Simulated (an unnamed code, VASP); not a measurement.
## One calculation of Tl, two programs

```xyz
1
Lattice="-2.1788 2.1788 1.5404 2.1788 -2.1788 1.5404 2.1788 2.1788 -1.5404" Properties=species:S:1:pos:R:3 pbc="T T T"
Tl    0.0000    0.0000    0.0000
```

Alike in both runs: task single point; functional r2SCAN; k mesh 20 × 20 × 20; occupations gaussian, width 0.15 eV; no spin polarisation.

|  | VASP | unnamed code |
| --- | --- | --- |
| version | VASP 6.6.1 | unnamed code |
| potentials or method | VASP PAW PBE potentials, release 64 (Tl_d) | scalar-relativistic, plane waves, PAW |
| plane-wave cutoff (eV) | 520 | 500 |
| valence electrons in the cell | 13 | 13 |

VASP gave:

* gap on the k mesh at the Fermi level (eV): none
* pressure (GPa): 2.3
* traceless stress, the component that is largest in VASP (GPa): 3.36

Task: Estimate the unnamed code's values.

Result: gap on the k mesh at the Fermi level (eV): none; pressure (GPa): 2.3; traceless stress, the component that is largest in VASP (GPa): 3.33.

VASP's potentials were made for PBE, not for r2SCAN. A gap of «none» marks a metal or a gap that the smearing closes.

Neither program's run includes spin-orbit coupling.

Time and hardware:

- unnamed code: 24 s of wall time on 1 thread of an Arm Neoverse V1, started by `dft run input.yaml --threads 1 --pin off --max-ram 2560MiB --backend cpu --events-out ev --progress --plain --runs-dir out`.

Each run was timed once on a shared host, so it is rough. A run may also have computed things that aren't shown. The unnamed code was a development build.
